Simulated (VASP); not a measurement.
# B2As3 (Cmc2_1) in VASP: a series of runs

Runs on B2As3. Level: PBE. Tasks: single point, relaxation of cell and atoms.

Program: VASP 6.6.1. These are calculated values, not measurements. Logs are shortened: lines on timing, memory, paths and dates and some standing lists are left out, and cuts for length are marked.

### Step 1. The cell of the first run

Symmetry: Cmc2_1, No. 36, orthorhombic system. Conventional cell: a = 9.804 Å, b = 6.181 Å, c = 5.221 Å, α = 90.00°, β = 90.00°, γ = 90.00°. Within 2.7 Å of B (site symmetry 1) lie 4 As at 2.05 to 2.16 Å. Within 2.9 Å of As (site symmetry m) lie 2 B at 2.16 Å and 2 As at 2.85 Å. As (site symmetry 1) has 3 B at 2.05 to 2.08 Å within 2.7 Å.

### Step 2. Single point, PBE

File INCAR:

```
PREC = Accurate
ENCUT = 520
EDIFF = 1E-6
ISMEAR = 0
SIGMA = 0.2
LREAL = False
LASPH = True
NELM = 100
ALGO = Normal
ISIF = 2
LWAVE = False
LCHARG = True
GGA = PE
LELF = True
LVHAR = True
NBANDS = 32
```

File KPOINTS:

```
regular mesh
0
Gamma
  3 3 3
```

File POSCAR:

```
B2As3
1.0
    4.9017924699     -3.0907134861      0.0000000000
    4.9017924699      3.0907134861      0.0000000000
    0.0000000000      0.0000000000      5.2205757827
B As
4 6
Direct
    0.6716158917      1.0026626892      0.5781671934
   -0.0026626892      0.3283841083      0.5781671934
    1.0026626892      0.6716158917      0.0781671934
    0.3283841083     -0.0026626892      0.0781671934
    0.6736086636      0.3263913364      0.3735541548
    0.0084923739      0.3230047327      0.9713557292
    0.6769952673      0.9915076261      0.9713557292
    0.3263913364      0.6736086636     -0.1264458452
    0.9915076261      0.6769952673      0.4713557292
    0.3230047327      0.0084923739      0.4713557292
```

Potentials or basis: VASP PAW PBE potentials, release 64 (B, As).

On the command line:

```
$ cat potpaw_PBE.64/B/POTCAR potpaw_PBE.64/As/POTCAR > POTCAR
$ mpirun -np 1 vasp_std > vasp.out
```

OUTCAR:

```text
PREC = Accurate
   ENCUT = 520
   EDIFF = 1E-6
   ISMEAR = 0
   LREAL = False
   LASPH = True
   NELM = 100
   ISIF = 2
   GGA = PE

 ion  position               nearest neighbor table
   1  0.672  0.003  0.578-   7 2.05   9 2.07  10 2.08   5 2.16
   2  0.997  0.328  0.578-   6 2.05  10 2.07   9 2.08   5 2.16
   3  0.003  0.672  0.078-   9 2.05   7 2.07   6 2.08   8 2.16
   4  0.328  0.997  0.078-  10 2.05   6 2.07   7 2.08   8 2.16
   5  0.674  0.326  0.374-   1 2.16   2 2.16   6 2.85   7 2.85
   6  0.008  0.323  0.971-   2 2.05   4 2.07   3 2.08   5 2.85
   7  0.677  0.992  0.971-   1 2.05   3 2.07   4 2.08   5 2.85
   8  0.326  0.674  0.874-   3 2.16   4 2.16   9 2.85  10 2.85
   9  0.992  0.677  0.471-   3 2.05   1 2.07   2 2.08   8 2.85
  10  0.323  0.008  0.471-   4 2.05   2 2.07   1 2.08   8 2.85

  LATTYP: Found a base centered orthorhombic cell.
 ALAT       =     6.1814269722
 B/A-ratio  =     1.5859744010
 C/A-ratio  =     0.8445583530

  Lattice vectors:

 A1 = (  -4.9017924699,  -3.0907134861,   0.0000000000)
 A2 = (   4.9017924699,  -3.0907134861,   0.0000000000)
 A3 = (   0.0000000000,   0.0000000000,   5.2205757827)

Analysis of symmetry for initial positions (statically):
=====================================================================
 Subroutine PRICEL returns:
 Original cell was already a primitive cell.

 Routine SETGRP: Setting up the symmetry group for a
 base centered orthorhombic supercell.

 Subroutine GETGRP returns: Found  4 space group operations
 (whereof  2 operations were pure point group operations)
 out of a pool of  8 trial point group operations.

The static configuration has the point symmetry C_1h.
 The point group associated with its full space group is C_2v.

Analysis of symmetry for dynamics (positions and initial velocities):
=====================================================================
 Subroutine PRICEL returns:
 Original cell was already a primitive cell.

 Routine SETGRP: Setting up the symmetry group for a
 base centered orthorhombic supercell.

 Subroutine GETGRP returns: Found  4 space group operations
 (whereof  2 operations were pure point group operations)
 out of a pool of  8 trial point group operations.

The dynamic configuration has the point symmetry C_1h.
 The point group associated with its full space group is C_2v.

 Subroutine INISYM returns: Found  4 space group operations
 (whereof  2 operations are pure point group operations),
 and found     1 'primitive' translations

----------------------------------------------------------------------------------------

                                     Primitive cell

  volume of cell :     158.1838

  direct lattice vectors                    reciprocal lattice vectors
     4.901792470 -3.090713486  0.000000000     0.102003502 -0.161774944  0.000000000
     4.901792470  3.090713486  0.000000000     0.102003502  0.161774944  0.000000000
     0.000000000  0.000000000  5.220575783     0.000000000  0.000000000  0.191549753

  length of vectors
     5.794832118  5.794832118  5.220575783     0.191248129  0.191248129  0.191549753

  position of ions in fractional coordinates (direct lattice)
     0.671615892  0.002662689  0.578167193
     0.997337311  0.328384108  0.578167193
     0.002662689  0.671615892  0.078167193
     0.328384108  0.997337311  0.078167193
     0.673608664  0.326391336  0.373554155
     0.008492374  0.323004733  0.971355729
     0.676995267  0.991507626  0.971355729
     0.326391336  0.673608664  0.873554155
     0.991507626  0.676995267  0.471355729
     0.323004733  0.008492374  0.471355729

  ion indices of the primitive-cell ions
   primitive index   ion index
                 1           1
                 2           2
                 3           3
                 4           4
                 5           5
                 6           6
                 7           7
                 8           8
                 9           9
                10          10

----------------------------------------------------------------------------------------

 KPOINTS: regular mesh

Automatic generation of k-mesh.
 Grid dimensions read from file:
 generate k-points for:    3    3    3

 Generating k-lattice:

  Cartesian coordinates                     Fractional coordinates (reciprocal lattice)
     0.034001167 -0.053924981  0.000000000     0.333333333  0.000000000  0.000000000
     0.034001167  0.053924981  0.000000000     0.000000000  0.333333333  0.000000000
     0.000000000  0.000000000  0.063849918     0.000000000  0.000000000  0.333333333

  Length of vectors
     0.063749376  0.063749376  0.063849918

  Shift w.r.t. Gamma in fractional coordinates (k-lattice)
     0.000000000  0.000000000  0.000000000

 Subroutine IBZKPT returns following result:
 ===========================================

 Found      8 irreducible k-points:

 Following reciprocal coordinates:
            Coordinates               Weight
  0.000000  0.000000  0.000000      1.000000
  0.333333  0.000000  0.000000      4.000000
  0.333333  0.333333  0.000000      2.000000
 -0.333333  0.333333  0.000000      2.000000
  0.000000  0.000000  0.333333      2.000000
  0.333333  0.000000  0.333333      8.000000
  0.333333  0.333333  0.333333      4.000000
 -0.333333  0.333333  0.333333      4.000000
   k-points           NKPTS =      8   k-points in BZ     NKDIM =      8   number of bands    NBANDS=     32
   number of dos      NEDOS =    301   number of ions     NIONS =     10
   total plane-waves  NPLWV =  92160
   dimension x,y,z NGX =    48 NGY =   48 NGZ =   40
   dimension x,y,z NGXF=    96 NGYF=   96 NGZF=   80
   ions per type =               4   6
   NGX,Y,Z   is equivalent  to a cutoff of  13.77, 13.77, 12.74 a.u.
   NGXF,Y,Z  is equivalent  to a cutoff of  27.54, 27.54, 25.48 a.u.
 SYSTEM =  unknown system
   PREC   = accura    normal or accurate (medium, high low for compatibility)
   ISTART =      0    job   : 0-new  1-cont  2-samecut
   ICHARG =      2    charge: 1-file 2-atom 10-const
   ISPIN  =      1    spin polarized calculation?
   LNONCOLLINEAR =      F non collinear calculations
   LSORBIT =      F    spin-orbit coupling
   LASPH  =      T    aspherical Exc in radial PAW
   ENCUT  =  520.0 eV  38.22 Ry    6.18 a.u.  10.77 10.77  9.71*2*pi/ulx,y,z
   NELM   =    100;   NELMIN=  2; NELMDL= -5     # of ELM steps
   EDIFF  = 0.1E-05   stopping-criterion for ELM
   LREAL  =      F    real-space projection
   EDIFFG = 0.1E-04   stopping-criterion for IOM
   NSW    =      0    number of steps for IOM
   IBRION =     -1    ionic relax: 0-MD 1-quasi-New 2-CG
   NFREE  =      0    steps in history (QN), initial steepest desc. (CG)
   ISIF   =      2    stress and relaxation
   ISYM   =      2    0-nonsym 1-usesym 2-fastsym
   POTIM  = 0.5000    time-step for ionic-motion
   TEBEG  =    0.0;   TEEND  =   0.0 temperature during run
   PSTRESS=    0.0 pullay stress
   NELECT =      42.0000    total number of electrons
   NUPDOWN=      -1.0000    fix difference up-down
   EMIN   =  10.00;   EMAX   =-10.00  energy-range for DOS
   EFERMI =   0.00;   METHOD = LEGACY
   ISMEAR =     0;   SIGMA  =   0.20  broadening in eV -4-tet -1-fermi 0-gaus
   EFERMI_NEDOS =   21; number of points for ismear=-14 and -15
   IALGO  =     38    algorithm
   IMIX   =      4    mixing-type and parameters
     AMIX     =   0.40;   BMIX     =  1.00
     AMIX_MAG =   1.60;   BMIX_MAG =  1.00
  volume/ion in A,a.u.               =      15.82       106.75
  Fermi-wavevector in a.u.,A,eV,Ry     =   1.052214  1.988395 15.063737  1.107153
  Thomas-Fermi vector in A             =   2.187287
   LORBIT       =      0    0 simple, 1 ext, 2 COOP (PROOUT), +10 PAW based schemes
   GGA     = PE    functional components
   LHFCALC =     F    Hartree Fock is set to
   AEXX    =    0.0000 exact exchange contribution
   IVDW    =     0    specifies the selected vdW correction
   LEPSILON=     F    determine dielectric tensor
   LRPA    =     F    only Hartree local field effects (RPA)
 non-spin polarized calculation
 Gauss-broadening in eV      SIGMA  =   0.20
  energy-cutoff  :      520.00
  volume of cell :      158.18
 maximum number of plane-waves:      4279
 NGX is ok and might be reduce to    48
   NGX = 21   NGY = 21   NGZ = 19

 number of electron      42.0000001 magnetization

 Free energy of the ion-electron system (eV)
  ---------------------------------------------------
  ext. energy  EPLUGINS =         0.00000000
  ---------------------------------------------------
  free energy    TOTEN  =       -51.68264237 eV

  energy without entropy =      -51.64138964  energy(sigma->0) =      -51.66201600

 E-fermi :   5.1933     XC(G=0): -10.3033

 val. band max:        5.1776573791   @ k =  -0.3333   0.3333   0.0000
 cond. band min:       5.3409730312   @ k =   0.3333   0.3333   0.0000
 fundamental gap:      0.1633156521
 Fermi energy:         5.1933376043

 k-point     1 :       0.0000    0.0000    0.0000
  band No.  band energies     occupation
      1      -9.5590      2.00000
      2      -6.2351      2.00000
      3      -6.1902      2.00000
      4      -5.9905      2.00000
      5      -5.6725      2.00000
      6      -5.0293      2.00000
[... 24 lines left out ...]
     31      11.3546      0.00000
     32      11.7867      0.00000

 k-point     2 :       0.3333    0.0000    0.0000
  band No.  band energies     occupation
      1      -9.1085      2.00000
      2      -7.7445      2.00000
      3      -6.2440      2.00000
      4      -5.5877      2.00000
      5      -5.3320      2.00000
      6      -4.9401      2.00000
[... 24 lines left out ...]
     31      11.2719      0.00000
     32      11.4385      0.00000
[... 173 lines left out ...]
     31      10.2703      0.00000
     32      10.6450      0.00000

 k-point     8 :      -0.3333    0.3333    0.3333
  band No.  band energies     occupation
      1      -7.8801      2.00000
      2      -7.8782      2.00000
      3      -6.7853      2.00000
      4      -6.4659      2.00000
      5      -6.3515      2.00000
      6      -5.5008      2.00000
[... 24 lines left out ...]
     31       9.8926      0.00000
     32      10.8107      0.00000

------------------------ aborting loop because EDIFF is reached ----------------------------------------

  FORCE on cell =-STRESS in cart. coord.  units (eV):
  Direction    XX          YY          ZZ          XY          YZ          ZX
  --------------------------------------------------------------------------------------
  -------------------------------------------------------------------------------------
  Total        0.5327639      0.1390406      0.1395141      0.0000000      0.0000000      0.0000000
  in kB        5.3961411      1.4082834      1.4130799      0.0000000      0.0000000      0.0000000
  external PRESSURE =       2.7391681 kB  Pullay stress =       0.0000000 kB

 VOLUME and BASIS-vectors are now :
 -----------------------------------------------------------------------------
  energy-cutoff  :      520.00
  volume of cell :      158.18
      direct lattice vectors                 reciprocal lattice vectors
     4.901792470 -3.090713486  0.000000000     0.102003502 -0.161774944  0.000000000
     4.901792470  3.090713486  0.000000000     0.102003502  0.161774944  0.000000000
     0.000000000  0.000000000  5.220575783     0.000000000  0.000000000  0.191549753

 POSITION                                       TOTAL-FORCE (eV/Angst)
 -----------------------------------------------------------------------------------
      3.30517     -2.06754      3.01837         0.007056     -0.025159     -0.046014
      6.49841     -2.06754      3.01837        -0.007056     -0.025159     -0.046014
      3.30517      2.06754      0.40808         0.007056      0.025159     -0.046014
      6.49841      2.06754      0.40808        -0.007056      0.025159     -0.046014
      4.90179     -1.07315      1.95017         0.000000     -0.020621      0.024109
      1.62493      0.97207      5.07104         0.003536      0.045514      0.033960
      8.17865      0.97207      5.07104        -0.003536      0.045514      0.033960
      4.90179      1.07315      4.56046         0.000000      0.020621      0.024109
      8.17865     -0.97207      2.46075        -0.003536     -0.045514      0.033960
      1.62493     -0.97207      2.46075         0.003536     -0.045514      0.033960
 -----------------------------------------------------------------------------------
    total drift:                                0.000000      0.000000     -0.001799

  FREE ENERGIE OF THE ION-ELECTRON SYSTEM (eV)
  ---------------------------------------------------
  free  energy   TOTEN  =       -51.6826423654 eV

  energy  without entropy=      -51.6413896355  energy(sigma->0) =      -51.66201600
```

Wall time 1.7 min (1 thread of Intel Xeon 8259CL, shared host); peak memory 0.29 GiB.

Results:

| Property | Result |
| --- | --- |
| Free energy | -51.6826 eV |
| Pressure | 0.3 GPa |
| Largest force | 0.057 eV/Å |
| Band gap on the k mesh | zero (bands 21 and 22 overlap by 0.43 eV) |

Forces on the atoms (eV/Å):
```
B    0.007 -0.025 -0.046
B   -0.007 -0.025 -0.046
B    0.007  0.025 -0.046
B   -0.007  0.025 -0.046
As   0.000 -0.021  0.024
As   0.004  0.046  0.034
As  -0.004  0.046  0.034
As   0.000  0.021  0.024
As  -0.004 -0.046  0.034
As   0.004 -0.046  0.034
```

Caveat: the k points lie up to 0.40 Å⁻¹ apart; semilocal functionals underestimate gaps, so a narrow gap can read as zero.

(Part 1 of 2 ends here.)
